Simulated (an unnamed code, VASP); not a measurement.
## W in VASP and in the unnamed code

```xyz
1
Lattice="-1.5900 1.5900 1.5900 1.5900 -1.5900 1.5900 1.5900 1.5900 -1.5900" Properties=species:S:1:pos:R:3 pbc="T T T"
W     0.0000    0.0000    0.0000
```

Alike in both runs: task relaxation of cell and atoms; functional PBE; k mesh 40 × 40 × 40; occupations gaussian, width 0.1 eV; no spin polarisation.

```csv
,VASP,unnamed code
version,VASP 6.6.1,unnamed code
potentials or method,"VASP PAW PBE potentials, release 64 (W_sv)","scalar-relativistic, plane waves, PAW"
plane-wave cutoff (eV),600,420
valence electrons in the cell,14,14
```

|  | VASP | unnamed code | unnamed code less VASP |
| --- | --- | --- | --- |
| gap on the k mesh at the Fermi level, each at its own relaxed structure (eV) | none | none | - |
| relaxed volume (Å³/atom) | 16.16 | 16.13 | -0.029 |
| relaxed length of the cell vector where the two differ most in proportion (Å) | 2.759 | 2.757 | -0.0016 |

A gap of «none» marks a metal or a gap that the smearing closes.

Spin-orbit coupling is off throughout.

Cost of the runs:

|  | VASP | unnamed code |
| --- | --- | --- |
| wall time | not given | 65 s |
| run on | 1 core | 2 threads |
| processor | AMD EPYC 9R45 (Zen 5) | Arm Neoverse N1 |
| launch command | `mpirun -np 1 vasp_std > vasp.out` | `dft run input.yaml --threads 2 --pin off --max-ram 10240MiB --backend cpu --events-out ev --progress --plain --runs-dir out` |

Each time is that of a single run on a host shared with other jobs, which can slow it. The unnamed code's time covers its whole relaxation, of 4 steps. The unnamed code was a development build. These times show the scale of the cost.
